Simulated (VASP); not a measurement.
BeS:

```
CELL_PARAMETERS angstrom
-0.00674 2.42064 2.45086
2.38652 2.40758 0.00631
-2.43860 4.86093 -2.46378
ATOMIC_POSITIONS crystal
Be 0.12393 0.10941 0.62701
Be 0.62399 0.62767 0.13744
S 0.01243 0.99566 0.99813
S 0.48965 0.51727 0.48741
```

```yaml
Program: VASP 6.6.1
Task: relaxation of cell and atoms
Functional: PBE
Potentials_or_basis: VASP PAW PBE potentials, release 64 (Be, S)
Cutoff: 600 eV
k_mesh: 6 × 6 × 6
Occupations: gaussian, width 0.1 eV
Spin: no spin polarisation
```

At the start: pressure 2.2 GPa; volume 14.26 Å³/atom.

Question: Where does the relaxation end?

Answer: Over 12 steps the energy falls by 33.0 meV/atom and the volume is 14.50 Å³/atom (+1.6 %); space group F-43m (No. 216, to 0.05 Å).

The path:
| step | energy change (eV) | largest force (eV/Å) | pressure (GPa) | volume (Å³) |
| --- | --- | --- | --- | --- |
| 1 | 0.0000 | 1.5241 | 2.25 | 57.06 |
| 2 | -0.1142 | 0.1527 | -1.08 | 58.72 |
| 3 | -0.1144 | 0.1565 | -0.98 | 58.65 |
| 4 | -0.1281 | 0.0699 | -0.05 | 58.03 |
| 5 | -0.1290 | 0.0778 | 0.27 | 57.84 |
| 6 | -0.1303 | 0.0477 | -0.02 | 58.01 |
| 7 | -0.1304 | 0.0433 | -0.16 | 58.10 |
| 8 | -0.1309 | 0.0359 | -0.05 | 58.03 |
| 9 | -0.1311 | 0.0572 | 0.09 | 57.95 |
| 10 | -0.1316 | 0.0262 | 0.04 | 57.98 |
| 11 | -0.1318 | 0.0275 | -0.03 | 58.02 |
| 12 | -0.1319 | 0.0085 | 0.01 | 58.00 |

Final structure:
```
CELL_PARAMETERS angstrom
-0.00011 2.43879 2.43835
2.43913 2.43832 0.00051
-2.43918 4.87658 -2.43669
ATOMIC_POSITIONS crystal
Be 0.12497 0.12495 0.62501
Be 0.62513 0.62487 0.12499
S 0.99995 0.00016 0.00000
S 0.49994 0.50002 0.50000
```

The PBE cell relaxation behind this (4 atoms in its input) took 16 min of wall time on one MPI rank of AMD EPYC 7R13. Launch command: `mpirun -np 1 vasp_std > vasp.out`. The host was shared with other jobs.
